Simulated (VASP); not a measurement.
# GaBiP4 (F-43m) in VASP: a series of runs

The runs below take GaBiP4 through single point, relaxation of cell and atoms, with PBE, RPBE.

Everything below comes from runs of VASP 6.6.1. Logs are shortened: lines on timing, memory, paths and dates and some standing lists are left out, and cuts for length are marked.

### Step 1. The cell of the first run

The structure is cubic, space group F-43m (No. 216). The conventional cell has a = 8.041 Å, b = 8.041 Å, c = 8.041 Å, α = 90.00°, β = 90.00°, γ = 90.00°. Within 4.3 Å of Ga (site symmetry -43m) lie 12 P at 3.29 Å and 4 Bi at 3.48 Å. Within 4.5 Å of Bi (site symmetry -43m) lie 12 P at 3.41 Å and 4 Ga at 3.48 Å. Within 3.0 Å of P (site symmetry 3m) lie 3 P at 2.29 Å.

### Step 2. Single point, PBE

INCAR reads:

```
SYSTEM = GaBiP4
  PREC = Accurate
  ENCUT = 520
  EDIFF = 1E-6
  ISMEAR = 0
  SIGMA = 0.1
  LREAL = .FALSE.
  LASPH = .TRUE.
  NELM = 60
  ALGO = Normal
  ISIF = 2
  LWAVE = .FALSE.
  LCHARG = .TRUE.
  GGA = PE
  LELF = .TRUE.
  LVHAR = .TRUE.
  NBANDS = 33
```

KPOINTS reads:

```
Automatic mesh
0
G
  8 8 8
  0 0 0
```

POSCAR reads:

```
GaBiP4
1.0
    0.0000000000      4.0205858803      4.0205858803
    4.0205858803      0.0000000000      4.0205858803
    4.0205858803      4.0205858803      0.0000000000
Ga Bi P
1 1 4
Direct
    0.2500000000      0.2500000000      0.2500000000
    0.0000000000      0.0000000000      0.0000000000
    0.6008216318      0.1975351045      0.6008216318
    0.6008216318      0.6008216318      0.1975351045
    0.6008216318      0.6008216318      0.6008216318
    0.1975351045      0.6008216318      0.6008216318
```

Potentials or basis: VASP PAW PBE potentials, release 64 (Ga_d, Bi_d, P).

Run with:

```bash
$ cat potpaw_PBE.64/Ga_d/POTCAR potpaw_PBE.64/Bi_d/POTCAR potpaw_PBE.64/P/POTCAR > POTCAR
$ mpirun -np 1 vasp_std > vasp.out
```

OUTCAR:

```text
SYSTEM = GaBiP4
   PREC = Accurate
   ENCUT = 520
   EDIFF = 1E-6
   ISMEAR = 0
   LREAL = .FALSE.
   LASPH = .TRUE.
   NELM = 60
   ISIF = 2
   GGA = PE

 ion  position               nearest neighbor table
   1  0.250  0.250  0.250-
   2  0.000  0.000  0.000-   3 3.41   6 3.41   4 3.41   4 3.41   3 3.41   6 3.41   5 3.41   5 3.41
                             5 3.41   4 3.41   3 3.41   6 3.41
   3  0.601  0.198  0.601-   4 2.29   5 2.29   6 2.29   2 3.41   2 3.41   2 3.41
   4  0.601  0.601  0.198-   3 2.29   5 2.29   6 2.29   2 3.41   2 3.41   2 3.41
   5  0.601  0.601  0.601-   3 2.29   4 2.29   6 2.29   2 3.41   2 3.41   2 3.41
   6  0.198  0.601  0.601-   3 2.29   4 2.29   5 2.29   2 3.41   2 3.41   2 3.41

  LATTYP: Found a face centered cubic cell.
 ALAT       =     8.0411717606

  Lattice vectors:

 A1 = (   0.0000000000,   4.0205858803,   4.0205858803)
 A2 = (   4.0205858803,   0.0000000000,   4.0205858803)
 A3 = (   4.0205858803,   4.0205858803,   0.0000000000)

Analysis of symmetry for initial positions (statically):
=====================================================================
 Subroutine PRICEL returns:
 Original cell was already a primitive cell.

 Routine SETGRP: Setting up the symmetry group for a
 face centered cubic supercell.

 Subroutine GETGRP returns: Found 24 space group operations
 (whereof 24 operations were pure point group operations)
 out of a pool of 48 trial point group operations.

The static configuration has the point symmetry T_d .

Analysis of symmetry for dynamics (positions and initial velocities):
=====================================================================
 Subroutine PRICEL returns:
 Original cell was already a primitive cell.

 Routine SETGRP: Setting up the symmetry group for a
 face centered cubic supercell.

 Subroutine GETGRP returns: Found 24 space group operations
 (whereof 24 operations were pure point group operations)
 out of a pool of 48 trial point group operations.

The dynamic configuration has the point symmetry T_d .

 Subroutine INISYM returns: Found 24 space group operations
 (whereof 24 operations are pure point group operations),
 and found     1 'primitive' translations

----------------------------------------------------------------------------------------

                                     Primitive cell

  volume of cell :     129.9864

  direct lattice vectors                    reciprocal lattice vectors
     0.000000000  4.020585880  4.020585880    -0.124359985  0.124359985  0.124359985
     4.020585880  0.000000000  4.020585880     0.124359985 -0.124359985  0.124359985
     4.020585880  4.020585880  0.000000000     0.124359985  0.124359985 -0.124359985

  length of vectors
     5.685967081  5.685967081  5.685967081     0.215397813  0.215397813  0.215397813

  position of ions in fractional coordinates (direct lattice)
     0.250000000  0.250000000  0.250000000
     0.000000000  0.000000000  0.000000000
     0.600821632  0.197535104  0.600821632
     0.600821632  0.600821632  0.197535104
     0.600821632  0.600821632  0.600821632
     0.197535104  0.600821632  0.600821632

  ion indices of the primitive-cell ions
   primitive index   ion index
                 1           1
                 2           2
                 3           3
                 4           4
                 5           5
                 6           6

----------------------------------------------------------------------------------------

 KPOINTS: Automatic mesh

Automatic generation of k-mesh.
 Grid dimensions read from file:
 generate k-points for:    8    8    8

 Generating k-lattice:

  Cartesian coordinates                     Fractional coordinates (reciprocal lattice)
    -0.015544998  0.015544998  0.015544998     0.125000000  0.000000000  0.000000000
     0.015544998 -0.015544998  0.015544998     0.000000000  0.125000000  0.000000000
     0.015544998  0.015544998 -0.015544998     0.000000000  0.000000000  0.125000000

  Length of vectors
     0.026924727  0.026924727  0.026924727

  Shift w.r.t. Gamma in fractional coordinates (k-lattice)
     0.000000000  0.000000000  0.000000000

 Subroutine IBZKPT returns following result:
 ===========================================

 Found     29 irreducible k-points:

 Following reciprocal coordinates:
            Coordinates               Weight
  0.000000  0.000000  0.000000      1.000000
  0.125000  0.000000  0.000000      8.000000
  0.250000  0.000000  0.000000      8.000000
  0.375000  0.000000  0.000000      8.000000
  0.500000  0.000000  0.000000      4.000000
  0.125000  0.125000  0.000000      6.000000
[... 16 lines left out ...]
  0.500000  0.250000  0.125000     48.000000
 -0.375000  0.250000  0.125000     24.000000
 [... further k-points ...]
   k-points           NKPTS =     29   k-points in BZ     NKDIM =     29   number of bands    NBANDS=     33
   number of dos      NEDOS =    301   number of ions     NIONS =      6
   total plane-waves  NPLWV =  74088
   dimension x,y,z NGX =    42 NGY =   42 NGZ =   42
   dimension x,y,z NGXF=    84 NGYF=   84 NGZF=   84
   ions per type =               1   1   4
   NGX,Y,Z   is equivalent  to a cutoff of  12.28, 12.28, 12.28 a.u.
   NGXF,Y,Z  is equivalent  to a cutoff of  24.56, 24.56, 24.56 a.u.
 SYSTEM =  GaBiP4
   PREC   = accura    normal or accurate (medium, high low for compatibility)
   ISTART =      0    job   : 0-new  1-cont  2-samecut
   ICHARG =      2    charge: 1-file 2-atom 10-const
   ISPIN  =      1    spin polarized calculation?
   LNONCOLLINEAR =      F non collinear calculations
   LSORBIT =      F    spin-orbit coupling
   LASPH  =      T    aspherical Exc in radial PAW
   ENCUT  =  520.0 eV  38.22 Ry    6.18 a.u.  10.57 10.57 10.57*2*pi/ulx,y,z
   NELM   =     60;   NELMIN=  2; NELMDL= -5     # of ELM steps
   EDIFF  = 0.1E-05   stopping-criterion for ELM
   LREAL  =      F    real-space projection
   EDIFFG = 0.1E-04   stopping-criterion for IOM
   NSW    =      0    number of steps for IOM
   IBRION =     -1    ionic relax: 0-MD 1-quasi-New 2-CG
   NFREE  =      0    steps in history (QN), initial steepest desc. (CG)
   ISIF   =      2    stress and relaxation
   ISYM   =      2    0-nonsym 1-usesym 2-fastsym
   POTIM  = 0.5000    time-step for ionic-motion
   TEBEG  =    0.0;   TEEND  =   0.0 temperature during run
   PSTRESS=    0.0 pullay stress
   NELECT =      48.0000    total number of electrons
   NUPDOWN=      -1.0000    fix difference up-down
   EMIN   =  10.00;   EMAX   =-10.00  energy-range for DOS
   EFERMI =   0.00;   METHOD = LEGACY
   ISMEAR =     0;   SIGMA  =   0.10  broadening in eV -4-tet -1-fermi 0-gaus
   EFERMI_NEDOS =   21; number of points for ismear=-14 and -15
   IALGO  =     38    algorithm
   IMIX   =      4    mixing-type and parameters
     AMIX     =   0.40;   BMIX     =  1.00
     AMIX_MAG =   1.60;   BMIX_MAG =  1.00
  volume/ion in A,a.u.               =      21.66       146.20
  Fermi-wavevector in a.u.,A,eV,Ry     =   1.174508  2.219498 18.768809  1.379469
  Thomas-Fermi vector in A             =   2.310904
   LORBIT       =      0    0 simple, 1 ext, 2 COOP (PROOUT), +10 PAW based schemes
   GGA     = PE    functional components
   LHFCALC =     F    Hartree Fock is set to
   AEXX    =    0.0000 exact exchange contribution
   IVDW    =     0    specifies the selected vdW correction
   LEPSILON=     F    determine dielectric tensor
   LRPA    =     F    only Hartree local field effects (RPA)
 non-spin polarized calculation
 Gauss-broadening in eV      SIGMA  =   0.10
  energy-cutoff  :      520.00
  volume of cell :      129.99
 maximum number of plane-waves:      3523
   NGX = 21   NGY = 21   NGZ = 21

 number of electron      47.9999985 magnetization

 Free energy of the ion-electron system (eV)
  ---------------------------------------------------
  ext. energy  EPLUGINS =         0.00000000
  ---------------------------------------------------
  free energy    TOTEN  =       -25.70711665 eV

  energy without entropy =      -25.69006035  energy(sigma->0) =      -25.69858850

 E-fermi :   6.4315     XC(G=0): -10.0948

 val. band max:        6.4281695054   @ k =  -0.3750   0.3750   0.1250
 cond. band min:       6.5105651102   @ k =  -0.3750   0.1250   0.0000
 fundamental gap:      0.0823956049
 Fermi energy:         6.4315017383

 k-point     1 :       0.0000    0.0000    0.0000
  band No.  band energies     occupation
      1     -16.5022      2.00000
      2     -16.5022      2.00000
      3     -16.4995      2.00000
      4     -16.4995      2.00000
      5     -16.4995      2.00000
      6      -9.2426      2.00000
[... 25 lines left out ...]
     32      11.6950      0.00000
     33      13.3616      0.00000

 k-point     2 :       0.1250    0.0000    0.0000
  band No.  band energies     occupation
      1     -16.5023      2.00000
      2     -16.5023      2.00000
      3     -16.4995      2.00000
      4     -16.4994      2.00000
      5     -16.4994      2.00000
      6      -9.2116      2.00000
[... 25 lines left out ...]
     32      12.1121      0.00000
     33      12.8803      0.00000

 k-point     3 :       0.2500    0.0000    0.0000
  band No.  band energies     occupation
      1     -16.5023      2.00000
      2     -16.5023      2.00000
      3     -16.4994      2.00000
      4     -16.4992      2.00000
      5     -16.4992      2.00000
      6      -9.1342      2.00000
[... 25 lines left out ...]
     32      11.2053      0.00000
     33      12.6080      0.00000

 k-point     4 :       0.3750    0.0000    0.0000
  band No.  band energies     occupation
      1     -16.5024      2.00000
      2     -16.5024      2.00000
      3     -16.4993      2.00000
      4     -16.4990      2.00000
      5     -16.4990      2.00000
      6      -9.0535      2.00000
[... 673 lines left out ...]
     32      10.5275      0.00000
     33      12.0139      0.00000

 k-point    23 :       0.5000    0.2500    0.1250
  band No.  band energies     occupation
      1     -16.5028      2.00000
      2     -16.5022      2.00000
      3     -16.4994      2.00000
      4     -16.4990      2.00000
      5     -16.4988      2.00000
      6      -9.0165      2.00000
[... 25 lines left out ...]
     32      10.0987      0.00000
     33      11.3353      0.00000

 k-point    24 :      -0.3750    0.2500    0.1250
  band No.  band energies     occupation
      1     -16.5028      2.00000
      2     -16.5023      2.00000
      3     -16.4992      2.00000
      4     -16.4990      2.00000
      5     -16.4987      2.00000
      6      -8.9907      2.00000
[... 25 lines left out ...]
     32      10.0768      0.00000
     33      11.0606      0.00000

 [... further k-points ...]

------------------------ aborting loop because EDIFF is reached ----------------------------------------

  FORCE on cell =-STRESS in cart. coord.  units (eV):
  Direction    XX          YY          ZZ          XY          YZ          ZX
  --------------------------------------------------------------------------------------
  -------------------------------------------------------------------------------------
  Total       -0.1556676     -0.1556676     -0.1556676      0.0000000      0.0000000     -0.0000000
  in kB       -1.9187160     -1.9187160     -1.9187160      0.0000000      0.0000000     -0.0000000
  external PRESSURE =      -1.9187160 kB  Pullay stress =       0.0000000 kB

 VOLUME and BASIS-vectors are now :
 -----------------------------------------------------------------------------
  energy-cutoff  :      520.00
  volume of cell :      129.99
      direct lattice vectors                 reciprocal lattice vectors
     0.000000000  4.020585880  4.020585880    -0.124359985  0.124359985  0.124359985
     4.020585880  0.000000000  4.020585880     0.124359985 -0.124359985  0.124359985
     4.020585880  4.020585880  0.000000000     0.124359985  0.124359985 -0.124359985

 POSITION                                       TOTAL-FORCE (eV/Angst)
 -----------------------------------------------------------------------------------
      2.01029      2.01029      2.01029        -0.000000     -0.000000     -0.000000
      0.00000      0.00000      0.00000        -0.000000     -0.000000     -0.000000
      3.20986      4.83131      3.20986         0.051650     -0.051650      0.051650
      3.20986      3.20986      4.83131         0.051650      0.051650     -0.051650
      4.83131      4.83131      4.83131        -0.051650     -0.051650     -0.051650
      4.83131      3.20986      3.20986        -0.051650      0.051650      0.051650
 -----------------------------------------------------------------------------------
    total drift:                                0.000000      0.000000      0.000000

  FREE ENERGIE OF THE ION-ELECTRON SYSTEM (eV)
  ---------------------------------------------------
  free  energy   TOTEN  =       -25.7071166451 eV

  energy  without entropy=      -25.6900603491  energy(sigma->0) =      -25.69858850
```

Run time: 2 min. Hardware: 1 thread of Intel Xeon 8259CL, shared host; peak memory 0.33 GiB.

Results:

```yaml
Free_energy: -25.7071 eV
Pressure: -0.2 GPa
Largest_force: 0.089 eV/Å
Band_gap_on_the_k_mesh: zero (bands 24 and 25 overlap by 1.64 eV)
```

Forces in eV/Å, atoms in the order of the input:
```
Ga   0.000  0.000  0.000
Bi   0.000  0.000  0.000
P    0.052 -0.052  0.052
P    0.052  0.052 -0.052
P   -0.052 -0.052 -0.052
P   -0.052  0.052  0.052
```

Caveat: spin-orbit coupling is left out, which moves the levels of the heavy elements.

(Part 1 of 2 ends here.)

The gap in the log of VASP goes by the Fermi energy; the results here count the filled bands.